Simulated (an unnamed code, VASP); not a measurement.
CaO in VASP and in the unnamed code

```xyz
2
Lattice="0.0000 2.4036 2.4036 2.4036 0.0000 2.4036 2.4036 2.4036 0.0000" Properties=species:S:1:pos:R:3 pbc="T T T"
Ca    0.0000    0.0000    0.0000
O     2.4036    2.4036    2.4036
```

Alike in both runs: task single point; functional PBEsol; k mesh 6 × 6 × 6; occupations gaussian, width 0.1 eV; no spin polarisation.

|  | VASP | unnamed code |
| --- | --- | --- |
| version | VASP 6.6.1 | unnamed code |
| potentials or method | VASP PAW PBE potentials, release 64 (Ca_sv, O) | scalar-relativistic, plane waves, PAW |
| plane-wave cutoff (eV) | 600 | 420 |
| valence electrons in the cell | 16 | 16 |

The unnamed code gave:

* gap on the k mesh at the Fermi level (eV): 3.56
* least direct gap on the mesh (eV): 3.93
* pressure (GPa): -2.7

Q: Estimate VASP's values.

A: gap on the k mesh at the Fermi level (eV): 3.53; least direct gap on the mesh (eV): 3.91; pressure (GPa): -2.3.

VASP's potentials were made for PBE, not for PBEsol.

Cost of the runs:

- unnamed code: 0.61 s of wall time on 4 threads of an Intel Xeon at 2.7 GHz, started by `dft run input.yaml --threads 4 --pin off --max-ram 8192MiB --backend cpu --events-out ev --progress --plain --runs-dir out`.

Each run was timed once on a shared host, so it is rough. A time includes anything else that the run computed. The unnamed code was a development build.
